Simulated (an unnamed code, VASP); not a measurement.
## B5P3 in VASP and in the unnamed code

```
B P
1.0
    -2.94280    2.94280    3.79873
     2.94280   -2.94280    3.79873
     2.94280    2.94280   -3.79873
B P
5 3
Direct
  0.50000 0.50000 0.50000
  0.00000 0.00000 0.50000
  0.50000 0.00000 0.00000
  0.00000 0.50000 0.00000
  0.00000 0.00000 0.00000
  0.50000 0.00000 0.50000
  0.00000 0.50000 0.50000
  0.50000 0.50000 0.00000
```

Change from the starting cell: species swapped into the Li3Mg5 type (I4/mmm, No. 139).

Alike in both runs: task relaxation of cell and atoms; functional PBE; k mesh 4 × 4 × 4; occupations gaussian, width 0.1 eV; no spin polarisation.

|  | VASP | unnamed code |
| --- | --- | --- |
| version | VASP 6.6.1 | unnamed code |
| potentials or method | VASP PAW PBE potentials, release 64 (B, P), cutoff 600 eV | scalar-relativistic, plane waves, PAW |
| valence electrons in the cell | 30 | 30 |

The unnamed code gave:

* gap on the k mesh at the Fermi level, each at its own relaxed structure (eV): none
* relaxed volume (Å³/atom): 8.97
* relaxed cell length with the largest relative difference (Å): 4.564

Question: Estimate VASP's values.

Answer: gap on the k mesh at the Fermi level, each at its own relaxed structure (eV): none; relaxed volume (Å³/atom): 8.95; relaxed cell length with the largest relative difference (Å): 4.561.

A gap of «none» marks a metal or a gap that the smearing closes.

The k mesh is coarse, so the values compare programs but aren't converged. Noted on VASP's run: the volume moved by over 15 %.

Cost of the runs:

|  | VASP | unnamed code |
| --- | --- | --- |
| wall time | not given | 23 s |
| run on | 1 core | 1 thread |
| processor | AMD EPYC 9R45 (Zen 5) | Intel Xeon at 2.7 GHz |
| launch command | `mpirun -np 1 vasp_std > vasp.out` | `dft run input.yaml --threads 1 --pin off --max-ram 2560MiB --backend cpu --events-out ev --progress --plain --runs-dir out` |

Each run was timed once on a host shared with other jobs, which can slow it. The unnamed code's time covers its whole relaxation, of 9 steps. The unnamed code was a development build. These times show the scale of the cost.
